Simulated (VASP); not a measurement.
Input of a VASP 6.6.1 run:

The input POSCAR:

```
LiH
1.0
    2.5016587112      0.0000000000      0.0000000000
    0.0000000000      2.5016587112      0.0000000000
    0.0000000000      0.0000000000      2.5016587112
Li H
1 1
Direct
    0.0000000000      0.0000000000      0.0000000000
    0.5000000000      0.5000000000      0.5000000000
```

Contents of INCAR.step1:

```
SYSTEM = LiH
ALGO = Normal ; EDIFF = 1E-5
ENCUT = 830 ; GGA = PE
GGA_COMPAT = .False. ; ISMEAR = 0
LASPH = .True. ; LCHARG = .False.
LREAL = .False. ; LWAVE = .True.
NBANDS = 9 ; NELM = 120
PREC = Accurate ; SIGMA = 0.05
```

Contents of INCAR.step2:

```
SYSTEM = LiH
ALGO = Normal ; EDIFF = 1E-6
ENCUT = 830 ; GGA_COMPAT = .False.
ISIF = 2 ; ISMEAR = 0
ISTART = 1 ; LASPH = .True.
LCHARG = .False. ; LMIXTAU = .True.
LREAL = .False. ; LWAVE = .False.
METAGGA = R2SCAN ; NBANDS = 9
NELM = 120 ; PREC = Accurate
SIGMA = 0.05
```

KPOINTS

```
k-points
0
Gamma
  8 8 8
  0 0 0
```

Potentials or basis: VASP PAW PBE potentials, release 64 (Li_sv, H).

Command:

```console
$ cat potpaw_PBE.64/Li_sv/POTCAR potpaw_PBE.64/H/POTCAR > POTCAR
$ cp INCAR.step1 INCAR
$ mpirun -np 1 vasp_std > vasp.out
$ cp INCAR.step2 INCAR
$ mpirun -np 1 vasp_std > vasp.out
```

Problem. What does it give for the pressure?

Solution. 0.0 GPa.

Problem. Predict the band gap on the k mesh.

Solution. 1.28 eV (least direct gap 4.88 eV).

Caveat: the structure was generated, so it needn't be the stable form of LiH; the PAW data sets were made with another functional, which shifts forces and pressure a little. A k mesh can miss the band edges.

The r2SCAN single point behind this (2 atoms in its input) took 39 s of wall time on one MPI rank of Intel Xeon 8259CL. The host was shared, so the time is rough.
